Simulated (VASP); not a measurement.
GaF, 2 atoms in the cell. It takes space group F-43m (No. 216, cubic). Conventional cell: a = 5.754 Å, b = 5.754 Å, c = 5.754 Å, α = 90.00°, β = 90.00°, γ = 90.00°. Within 3.3 Å of Ga (site symmetry -43m) lie 4 F at 2.49 Å. Within 3.3 Å of F (site symmetry -43m) lie 4 Ga at 2.49 Å. 

* Program: VASP 6.6.1
* Task: single point
* Functional: B3LYP
* Potentials or basis: VASP PAW PBE potentials, release 64 (Ga_d, F)
* Cutoff: 520 eV
* k mesh: 4 × 4 × 4
* Occupations: fermi-dirac, width 0.05 eV
* Spin: no spin polarisation
* Dipole correction: no
* Grid for exact exchange (PRECFOCK): Normal
* Further INCAR settings: ALGO = Normal; EDIFF = 1e-06; NBANDS = 17
* Share of exact exchange: 0.2

Potentials or basis: VASP PAW PBE potentials, release 64 (Ga_d, F).

Command:

```sh
$ cat potpaw_PBE.64/Ga_d/POTCAR potpaw_PBE.64/F/POTCAR > POTCAR
$ cp INCAR.step1 INCAR
$ mpirun -np 1 vasp_std > vasp.out
$ cp INCAR.step2 INCAR
$ mpirun -np 1 vasp_std > vasp.out
```

Hardware: 1 thread of Intel(R) Xeon(R) Platinum 8488C (Sapphire Rapids) (shared host).

Problem. Estimate the wall time of this run.

Solution. Wall time 5.8 min on 1 thread of Intel(R) Xeon(R) Platinum 8488C (Sapphire Rapids) (shared host), peak memory 0.18 GiB. Counts: k points 8.
